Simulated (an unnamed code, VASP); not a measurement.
Two plane-wave programs on Ta

```
CELL_PARAMETERS angstrom
2.90169 0.00000 0.00000
-1.45085 2.51294 0.00000
0.00000 0.00000 5.13960
ATOMIC_POSITIONS crystal
Ta 0.33333 0.66667 0.25000
Ta 0.66667 0.33333 0.75000
```

Alike in both runs: functional PBE; k mesh 17 × 17 × 9; occupations fermi-dirac, width 0.05 eV; no spin polarisation.

The unnamed code relaxed the structure, and its values are those at the end. VASP's run is a single point on that final structure, the one shown.

|  | VASP | unnamed code |
| --- | --- | --- |
| version | VASP 6.6.1 | unnamed code |
| potentials or method | VASP PAW PBE potentials, release 64 (Ta_pv) | PAW with the unnamed code's default frozen-core files, scalar-relativistic |
| plane-wave cutoff (eV) | 500 | 420 |
| valence electrons in the cell | 22 | 26 |

```tsv
	VASP	unnamed code	unnamed code less VASP
pressure (GPa)	0.1	0.0	-0.05
```

VASP's potentials hold 22 valence electrons a cell and the unnamed code's 26, so a difference there can come from the potentials and not from the codes.

Spin-orbit coupling is off throughout.

Run times:

- unnamed code: 16 s of wall time on 2 threads of an Arm Neoverse V2, started by `dft run input.yaml --threads 2 --pin off --max-ram 4096MiB --backend cpu --events-out ev --progress --plain --runs-dir out`.

Each time is that of a single run on a shared host, so it is rough. The unnamed code's time covers its whole relaxation, of 8 steps. The unnamed code was a development build. These times show the scale of the cost.
